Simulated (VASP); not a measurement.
Wanted: the native input for a VASP 6.6.1 run.

| Item | Value |
| --- | --- |
| Task | single point |
| Functional | RPBE |
| Potentials or basis | VASP PAW PBE potentials, release 64 (Mn_pv) |
| Cutoff | 520 eV |
| k mesh | 16 × 16 × 9 |
| Occupations | fermi-dirac, width 0.1 eV |
| Spin | no spin polarisation |
| Dipole correction | no |
| Further INCAR settings | ALGO = Normal; EDIFF = 1e-07; NBANDS = 20 |

The structure of Mn lies in POSCAR:

```
Mn
1.0
   -1.3436331004      1.6345392124      1.1984465605
    1.6345392124     -1.3436331004      1.1984465605
    2.7392250722      2.7392250722     -0.6656514836
Mn
2
Direct
    0.0417013390      0.9582986610      1.0000000000
    0.7082986610      0.2917013390      0.5000000000
```

This isn't the form of Mn at room conditions, which is a 58-atom cubic cell.

These files were run (other wordings do the same):

INCAR

```
PREC = Accurate
ENCUT = 520
EDIFF = 1E-7
ISMEAR = -1
SIGMA = 0.1
LREAL = False
LASPH = True
NELM = 60
ALGO = Normal
ISIF = 2
LWAVE = False
LCHARG = True
GGA = RP
LELF = True
LVHAR = True
NBANDS = 20
```

KPOINTS

```
regular mesh
0
Gamma
  16 16 9
```

Potentials or basis: VASP PAW PBE potentials, release 64 (Mn_pv).

Launch:

```bash
$ cat potpaw_PBE.64/Mn_pv/POTCAR > POTCAR
$ mpirun -np 1 vasp_std > vasp.out
```

It gave:

```json
{
 "Pressure": "26.4 GPa",
 "Band gap on the k mesh": "zero (bands 13 and 14 overlap by 2.15 eV)"
}
```

Caveat: the cell stands under pressure; the PAW data sets were made with another functional, which shifts forces and pressure a little; the run has no spin polarisation.

Run time: 2.7 min on 1 thread of Intel(R) Xeon(R) Platinum 8375C CPU @ 2.90GHz (Ice Lake), on a shared host, peak memory 0.29 GiB.
